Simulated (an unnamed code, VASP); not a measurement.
# Two plane-wave programs on WSe2

INCAR

```
SYSTEM = WSe2
PREC = Accurate ; ENCUT = 500
EDIFF = 1E-6 ; ISMEAR = 0
SIGMA = 0.05 ; LREAL = .False.
LASPH = .True. ; NELM = 120
ALGO = Normal ; ISIF = 2
LWAVE = .False. ; LCHARG = .False.
GGA = PE ; NBANDS = 64
GGA_COMPAT = .False.
```

File KPOINTS:

```
regular mesh
0
Gamma
  9 9 1
  0 0 0
```

Contents of POSCAR:

```
WSe2
1.0
    3.3204748274      0.0000000000      0.0000000000
   -1.6602374137      2.8756155532      0.0000000000
    0.0000000000      0.0000000000     38.6329385217
W Se
4 8
Direct
    0.6666666667      0.3333333333      0.9016865481
    0.6666666667      0.3333333333      0.2952336216
    0.3333333333      0.6666666667      0.7047662378
    0.3333333333      0.6666666667      0.0983139643
    0.3333333333      0.6666666667      0.9434438469
    0.3333333333      0.6666666667      0.3386745282
    0.6666666667      0.3333333333      0.7482126213
    0.6666666667      0.3333333333      0.1417592119
    0.3333333333      0.6666666667      0.8599277421
    0.3333333333      0.6666666667      0.2517871470
    0.6666666667      0.3333333333      0.6613254230
    0.6666666667      0.3333333333      0.0548686141
```

Input for the unnamed code:

```yaml
crystal:
  lattice:
    - [3.3204748274, 0.0, 0.0]
    - [-1.6602374137, 2.8756155532, 0.0]
    - [0.0, 0.0, 38.6329385217]
  atoms:
    - { symbol: W, position: [0.6666666667, 0.3333333333, 0.9016865481] }
    - { symbol: W, position: [0.6666666667, 0.3333333333, 0.2952336216] }
    - { symbol: W, position: [0.3333333333, 0.6666666667, 0.7047662378] }
    - { symbol: W, position: [0.3333333333, 0.6666666667, 0.0983139643] }
    - { symbol: Se, position: [0.3333333333, 0.6666666667, 0.9434438469] }
    - { symbol: Se, position: [0.3333333333, 0.6666666667, 0.3386745282] }
    - { symbol: Se, position: [0.6666666667, 0.3333333333, 0.7482126213] }
    - { symbol: Se, position: [0.6666666667, 0.3333333333, 0.1417592119] }
    - { symbol: Se, position: [0.3333333333, 0.6666666667, 0.8599277421] }
    - { symbol: Se, position: [0.3333333333, 0.6666666667, 0.251787147] }
    - { symbol: Se, position: [0.6666666667, 0.3333333333, 0.661325423] }
    - { symbol: Se, position: [0.6666666667, 0.3333333333, 0.0548686141] }
basis:
  ecutwfc: 420
kpoints:
  mp_grid: { grid: [9, 9, 1] }
hamiltonian:
  xc: pbe
  pseudopotentials: { kind: paw, paw: { folder: soft_1 } }
scf:
  occupations: { method: gaussian, width: 0.05 }
output:
  forces: true
  stress: true
  eigenvalues: true
```

Change from the starting cell: mode 4 frozen in at +0.000 Å and mode 29 at -0.065 Å (largest displacements).

Alike in both runs: task single point; functional PBE; k mesh 9 × 9 × 1; occupations gaussian, width 0.05 eV; no spin polarisation.

|  | VASP | unnamed code |
| --- | --- | --- |
| version | VASP 6.6.1 | unnamed code |
| potentials or method | VASP PAW PBE potentials, release 64 (W_sv, Se) | scalar-relativistic, plane waves, PAW |
| plane-wave cutoff (eV) | 500 | 420 |
| valence electrons in the cell | 104 | 184 |

|  | VASP | unnamed code | unnamed code less VASP |
| --- | --- | --- | --- |
| gap on the k mesh at the Fermi level (eV) | 1.27 | 1.27 | +0.006 |
| least direct gap on the mesh (eV) | 1.27 | 1.27 | +0.006 |
| rms of the force components (eV/Å) | 0.297 | 0.283 | -0.0135 |

Atom by atom the forces differ by 0.023 eV/Å (rms over components). VASP's potentials hold 104 valence electrons a cell and the unnamed code's 184, so a difference there can come from the potentials and not from the codes.

Neither program's run includes spin-orbit coupling.

Time and hardware:

- unnamed code: 8.2 s of wall time on 4 threads of an Intel Xeon Platinum 8488C (Sapphire Rapids), started by `dft run input.yaml --threads 4 --pin off --max-ram 8192MiB --backend cpu --events-out ev --progress --plain --runs-dir out`.

Each time is that of a single run on a shared host, so it is rough. A time includes anything else that the run computed. The unnamed code was a development build.
